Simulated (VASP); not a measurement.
# KBi3F10 (P1) in VASP: single point with LDA

Aim: the single point of KBi3F10 with LDA.

All numbers are computed with VASP 6.6.1; they aren't measurements. Logs are shortened: lines on timing, memory, paths and dates and some standing lists are left out, and cuts for length are marked.

**1. The cell of the first run**

The typed cell holds 28 atoms: a = 8.525 Å, b = 8.525 Å, c = 8.525 Å, α = 60.00°, β = 60.00°, γ = 60.00°.

**2. Single point, LDA**

The input, INCAR:

```
PREC = Accurate ; ENCUT = 520
EDIFF = 1E-6 ; ISMEAR = -1
SIGMA = 0.05 ; LREAL = F
LASPH = T ; NELM = 120
ALGO = Normal ; ISIF = 2
LWAVE = F ; LCHARG = T
LELF = T ; LVHAR = T
NBANDS = 144 ; GGA_COMPAT = F
```

The input, KPOINTS:

```
regular mesh
0
Gamma
  2 2 2
```

The input, POSCAR:

```
KBi3F10
1.0
    0.0000000000      6.0280580000      6.0280580000
    6.0280580000      0.0000000000      6.0280580000
    6.0280580000      6.0280580000      0.0000000000
K Bi F
2 6 20
Direct
    0.1825795306      0.2882022701      0.2279672823
    0.7056667338      0.7923944992      0.7724544123
    0.7756892850      0.2527679727      0.2494003873
    0.2596192671      0.7503411546      0.7319106750
    0.2136923699      0.7343741550      0.2705929505
    0.7721060414      0.2471110928      0.7630981653
    0.2444568383      0.2037472101      0.7653211034
    0.7357012822      0.8120774551      0.2344950895
    0.7782357104      0.4979962038      0.4914932803
    0.1602423202      0.4803951787      0.4799306841
    0.4648594954      0.8451312180      0.2091054864
    0.4692970771      0.1440679569      0.8462178035
    0.5009490619      0.8285006548      0.4969676801
    0.3720103556      0.4843350877      0.6337198481
    0.5357861520      0.1628965747      0.5264796722
    0.8850611590      0.4760073642      0.0845877727
    0.5258244031      0.5156055234      0.8660832394
    0.5032051782      0.4562580519      0.2250393079
    0.0868853618      0.8411249527      0.5489578899
    0.8857164281      0.1835665815      0.4655147645
    0.1180894411      0.0907506199      0.1010524451
    0.9449228922      0.8450399780      0.9280683762
    0.1252310446      0.1134196121      0.6190385029
    0.1441674914      0.6478454587      0.1162480520
    0.8670537012      0.9032676859      0.3448788980
    0.9034750495      0.3079930551      0.8685881921
    0.6397665716      0.1235638410      0.0896059726
    0.3051314370      0.8817682245      0.8946745370
```

Potentials or basis: VASP PAW LDA potentials, release 64 (K_sv, Bi_d, F).

Run with:

```bash
cat potpaw_LDA.64/K_sv/POTCAR potpaw_LDA.64/Bi_d/POTCAR potpaw_LDA.64/F/POTCAR > POTCAR
mpirun -np 1 vasp_std > vasp.out
```

OUTCAR:

```text
PREC = Accurate
   ENCUT = 520
   EDIFF = 1E-6
   ISMEAR = -1
   LREAL = F
   LASPH = T
   NELM = 120
   ISIF = 2

 ion  position               nearest neighbor table
   1  0.183  0.288  0.228-  20 2.57  24 2.61  16 2.75  21 2.77  23 2.78   3 3.54
   2  0.706  0.792  0.772-  28 2.82  12 2.83   7 3.74
   3  0.776  0.253  0.249-  16 2.06  18 2.13  20 2.17  15 2.30  25 2.46  21 2.46  26 2.72   1 3.54

   4  0.260  0.750  0.732-  13 2.15  19 2.27  22 2.31  14 2.38  28 2.42  17 2.50  23 2.53  24 2.69

   5  0.214  0.734  0.271-  10 2.10  24 2.19  18 2.44  25 2.45  11 2.48  19 2.50  21 2.51  28 2.63
[... 13 lines left out ...]
  15  0.536  0.163  0.526-   7 2.29   3 2.30
  16  0.885  0.476  0.085-   3 2.06   1 2.75
  17  0.526  0.516  0.866-   6 2.40   4 2.50
  18  0.503  0.456  0.225-   3 2.13   5 2.44
  19  0.087  0.841  0.549-   4 2.27   5 2.50
  20  0.886  0.184  0.466-   3 2.17   6 2.46   1 2.57
  21  0.118  0.091  0.101-   7 2.34   3 2.46   5 2.51   1 2.77
  22  0.945  0.845  0.928-   8 2.28   4 2.31   6 2.85
  23  0.125  0.113  0.619-   6 2.48   7 2.49   4 2.53   1 2.78
  24  0.144  0.648  0.116-   5 2.19   1 2.61   4 2.69   8 2.85
  25  0.867  0.903  0.345-   8 2.32   5 2.45   3 2.46
  26  0.903  0.308  0.869-   6 2.09   7 2.38   3 2.72
  27  0.640  0.124  0.090-   8 2.19   6 2.29
  28  0.305  0.882  0.895-   7 2.27   4 2.42   5 2.63   2 2.82

  LATTYP: Found a face centered cubic cell.
 ALAT       =    12.0561160000

  Lattice vectors:

 A1 = (   0.0000000000,   6.0280580000,   6.0280580000)
 A2 = (   6.0280580000,   0.0000000000,   6.0280580000)
 A3 = (   6.0280580000,   6.0280580000,   0.0000000000)

Analysis of symmetry for initial positions (statically):
=====================================================================
 Subroutine PRICEL returns:
 Original cell was already a primitive cell.

 Routine SETGRP: Setting up the symmetry group for a
 face centered cubic supercell.

 Subroutine GETGRP returns: Found  1 space group operations
 (whereof  1 operations were pure point group operations)
 out of a pool of 48 trial point group operations.

The static configuration has the point symmetry C_1 .

Analysis of symmetry for dynamics (positions and initial velocities):
=====================================================================
 Subroutine PRICEL returns:
 Original cell was already a primitive cell.

 Routine SETGRP: Setting up the symmetry group for a
 face centered cubic supercell.

 Subroutine GETGRP returns: Found  1 space group operations
 (whereof  1 operations were pure point group operations)
 out of a pool of 48 trial point group operations.

[... 141 lines left out ...]
   ISIF   =      2    stress and relaxation
   ISYM   =      2    0-nonsym 1-usesym 2-fastsym
   POTIM  = 0.5000    time-step for ionic-motion
   TEBEG  =    0.0;   TEEND  =   0.0 temperature during run
   PSTRESS=    0.0 pullay stress
   NELECT =     248.0000    total number of electrons
   NUPDOWN=      -1.0000    fix difference up-down
   EMIN   =  10.00;   EMAX   =-10.00  energy-range for DOS
   EFERMI =   0.00;   METHOD = LEGACY
   ISMEAR =    -1;   SIGMA  =   0.05  broadening in eV -4-tet -1-fermi 0-gaus
   EFERMI_NEDOS =   21; number of points for ismear=-14 and -15
   IALGO  =     38    algorithm
   IMIX   =      4    mixing-type and parameters
     AMIX     =   0.40;   BMIX     =  1.00
     AMIX_MAG =   1.60;   BMIX_MAG =  1.00
  volume/ion in A,a.u.               =      15.65       105.58
  Fermi-wavevector in a.u.,A,eV,Ry     =   1.354268  2.559196 24.953656  1.834042
  Thomas-Fermi vector in A             =   2.481454
   LORBIT       =      0    0 simple, 1 ext, 2 COOP (PROOUT), +10 PAW based schemes
   GGA     = CA    functional components
   LHFCALC =     F    Hartree Fock is set to
   AEXX    =    0.0000 exact exchange contribution
   IVDW    =     0    specifies the selected vdW correction
   LEPSILON=     F    determine dielectric tensor
   LRPA    =     F    only Hartree local field effects (RPA)
 non-spin polarized calculation
  energy-cutoff  :      520.00
  volume of cell :      438.09
 maximum number of plane-waves:     11822
 NGX is ok and might be reduce to    64

 number of electron     248.0000001 magnetization

 Free energy of the ion-electron system (eV)
  ---------------------------------------------------
  ext. energy  EPLUGINS =         0.00000000
  ---------------------------------------------------
  free energy    TOTEN  =      -143.29946456 eV

  energy without entropy =     -143.29946456  energy(sigma->0) =     -143.29946456

 E-fermi :   2.2391     XC(G=0): -10.1404

 val. band max:        1.0972400495   @ k =   0.0000   0.0000   0.0000
 cond. band min:       4.9681474178   @ k =   0.0000   0.0000   0.5000
 fundamental gap:      3.8709073683
 Fermi energy:         2.2391317712

 k-point     1 :       0.0000    0.0000    0.0000
  band No.  band energies     occupation
      1     -25.8796      2.00000
      2     -25.3813      2.00000
      3     -21.7649      2.00000
      4     -21.6809      2.00000
      5     -21.4454      2.00000
      6     -21.0643      2.00000
[... 1101 lines left out ...]
    135       7.1133      0.00000
    136       7.5085      0.00000
 [bands above 136 left out]

------------------------ aborting loop because EDIFF is reached ----------------------------------------

  FORCE on cell =-STRESS in cart. coord.  units (eV):
  Direction    XX          YY          ZZ          XY          YZ          ZX
  --------------------------------------------------------------------------------------
  -------------------------------------------------------------------------------------
  Total       -8.0389508     -5.9960193     -2.1181499      1.7372337     -1.4727970     -0.0792428
  in kB      -29.4000244    -21.9286221     -7.7464909      6.3534054     -5.3863083     -0.2898063
  external PRESSURE =     -19.6917125 kB  Pullay stress =       0.0000000 kB

 VOLUME and BASIS-vectors are now :
 -----------------------------------------------------------------------------
  energy-cutoff  :      520.00
  volume of cell :      438.09
      direct lattice vectors                 reciprocal lattice vectors
     0.000000000  6.028058000  6.028058000    -0.082945453  0.082945453  0.082945453
     6.028058000  0.000000000  6.028058000     0.082945453 -0.082945453  0.082945453
     6.028058000  6.028058000  0.000000000     0.082945453  0.082945453 -0.082945453

 POSITION                                       TOTAL-FORCE (eV/Angst)
 -----------------------------------------------------------------------------------
      3.11150      2.47480      2.83790        -0.017867      0.437152      0.174668
      9.43300      8.91020      9.03040        -0.043951     -0.000145      0.013218
      3.02710      6.17930      6.19960        -0.326744      0.168475     -1.547754
      8.93510      5.97700      6.08810        -0.762648      0.281087     -0.998447
      6.05800      2.91930      5.71500        -0.193853      0.920257      0.831456
      6.08960      9.25430      6.14390        -0.288034     -2.437106     -0.058517
[... 20 lines left out ...]
      1.28500      4.39670      4.60140         0.391076      0.465450     -0.338285
     10.70850      7.23250      7.15470        -0.289097     -0.107336      0.890352
 -----------------------------------------------------------------------------------
    total drift:                                0.001921     -0.001800      0.000977

  FREE ENERGIE OF THE ION-ELECTRON SYSTEM (eV)
  ---------------------------------------------------
  free  energy   TOTEN  =      -143.2994645585 eV

  energy  without entropy=     -143.2994645584  energy(sigma->0) =     -143.29946456
```

stdout:

```text
POSCAR found type information on POSCAR K BiF
 POSCAR found :  3 types and      28 ions
 scaLAPACK will be used
 -----------------------------------------------------------------------------
|                                                                             |
|                                                                             |
|     You have a (more or less) 'large supercell' and for larger cells it     |
|     might be more efficient to use real-space projection operators.         |
|     Therefore, try LREAL= Auto in the INCAR file.                           |
|     Mind: For very accurate calculation, you might also keep the            |
|     reciprocal projection scheme (i.e. LREAL=.FALSE.).                      |
|                                                                             |
 -----------------------------------------------------------------------------

 LDA part: xc-table for (Slater(with rela. corr.)+CA(PZ))
 , standard interpolation
 POSCAR, INCAR and KPOINTS ok, starting setup
 FFT: planning ... GRIDC
 FFT: planning ... GRID_SOFT
 FFT: planning ... GRID
 WAVECAR not read
 entering main loop
```

Run time: 23 min. Hardware: 1 thread of Oxide Virtual Turin-like, shared host; peak memory 0.61 GiB.

What came out:

| Quantity | Value |
| --- | --- |
| Free energy | -143.2995 eV |
| Pressure | -2.0 GPa |
| Largest force | 2.455 eV/Å |
| Band gap on the k mesh | 3.87 eV (least direct gap 3.94 eV) |

Forces on the atoms (eV/Å):
```
K   -0.018  0.437  0.175
K   -0.044  0.000  0.013
Bi  -0.327  0.168 -1.548
Bi  -0.763  0.281 -0.998
Bi  -0.194  0.920  0.831
Bi  -0.288 -2.437 -0.059
Bi  -0.489 -0.143  1.786
Bi  -1.119  0.247 -1.122
F    0.298  0.197  0.454
F    0.287  0.047 -0.892
F   -0.472  0.390  0.317
F    0.221  1.545  0.103
F    0.965  0.071  0.465
F    1.190 -0.241  0.047
F   -0.414 -0.004 -0.710
F    0.682 -0.114  1.465
F   -1.073 -0.245  0.004
F    0.883 -1.021  0.554
F   -0.610  0.395 -0.181
F    0.078 -0.420 -0.210
F    0.417 -0.084  0.160
F    0.275 -1.515  0.086
F    0.124  0.429 -0.251
F    0.142  0.391 -0.682
F   -0.584  0.218 -0.512
F    0.730  0.127  0.151
F    0.391  0.465 -0.338
F   -0.289 -0.107  0.890
```

Levels at points of the mesh, in eV from the valence-band top:
```tsv
k point	band 120	band 121	band 122	band 123	band 124	band 125	band 126	band 127	band 128	band 129
(0.00, 0.00, 0.00)	-0.71	-0.40	-0.25	-0.12	0.00	4.14	4.22	4.39	4.54	4.63
(0.50, 0.00, 0.00)	-0.70	-0.50	-0.42	-0.27	-0.21	3.97	4.36	4.71	4.76	5.02
(0.00, 0.50, 0.00)	-0.63	-0.45	-0.40	-0.24	-0.07	4.03	4.38	4.60	4.80	4.99
(0.00, 0.00, 0.50)	-0.65	-0.52	-0.44	-0.36	-0.07	3.87	4.34	4.73	4.85	5.03
(0.50, 0.50, 0.50)	-0.74	-0.42	-0.29	-0.20	-0.05	4.05	4.35	4.56	4.71	4.94
(0.50, 0.50, 0.00)	-0.73	-0.56	-0.44	-0.37	-0.06	4.19	4.54	4.73	4.82	5.01
(0.00, 0.50, 0.50)	-0.72	-0.53	-0.40	-0.29	-0.24	4.17	4.40	4.46	4.86	5.07
(0.50, 0.00, 0.50)	-0.66	-0.60	-0.46	-0.28	-0.16	4.13	4.25	4.73	4.80	5.05
```

Caveat: the k points lie up to 0.45 Å⁻¹ apart; spin-orbit coupling is left out, which moves the levels of the heavy elements; forces of over 1 eV/Å act on the atoms, so gaps and moduli don't describe the material at rest.
